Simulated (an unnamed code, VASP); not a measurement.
**One calculation of Zr5TiC6, two programs**

```
Zr Ti C
1.0
     3.29785    0.00000    0.00000
     0.00000    3.29785    0.00000
     0.00000    0.00000   13.93637
Zr Ti C
5 1 6
Direct
  0.00000 0.00000 0.16970
  0.50000 0.50000 0.33940
  0.50000 0.50000 0.66060
  0.00000 0.00000 0.83030
  0.50000 0.50000 0.00000
  0.00000 0.00000 0.50000
  0.00000 0.00000 0.00000
  0.50000 0.50000 0.16918
  0.00000 0.00000 0.34130
  0.50000 0.50000 0.50000
  0.00000 0.00000 0.65870
  0.50000 0.50000 0.83082
```

Alike in both runs: task single point; functional PBE; k mesh 6 × 6 × 2; occupations gaussian, width 0.1 eV; no spin polarisation.

|  | VASP | unnamed code |
| --- | --- | --- |
| version | VASP 6.6.1 | unnamed code |
| potentials or method | VASP PAW PBE potentials, release 64 (Zr_sv, Ti_sv, C) | scalar-relativistic, plane waves, PAW |
| plane-wave cutoff (eV) | 520 | 420 |
| valence electrons in the cell | 96 | 96 |

VASP gave:

```
gap on the k mesh at the Fermi level (eV)                     : none
pressure (GPa)                                                : 0.3
traceless stress, the component that is largest in VASP (GPa) : 0.10
rms of the force components (eV/Å)                            : 0.007
```

Q: Estimate the unnamed code's values.

A: gap on the k mesh at the Fermi level (eV): none; pressure (GPa): 0.0; traceless stress, the component that is largest in VASP (GPa): 0.09; rms of the force components (eV/Å): 0.007.

Atom by atom the forces differ by 0.001 eV/Å (rms over components). A gap of «none» marks a metal or a gap that the smearing closes. The functional is the same, so the differences come from potentials, cutoffs and numerics.

Cost of the runs:

- unnamed code: 0.88 s of wall time on 4 threads of an AMD EPYC 9R45 (Zen 5), started by `dft run input.yaml --threads 4 --pin off --max-ram 8192MiB --backend cpu --events-out ev --progress --plain --runs-dir out`.

Each time is that of a single run on a host shared with other jobs, which can slow it. A time includes anything else that the run computed. The unnamed code was a development build.
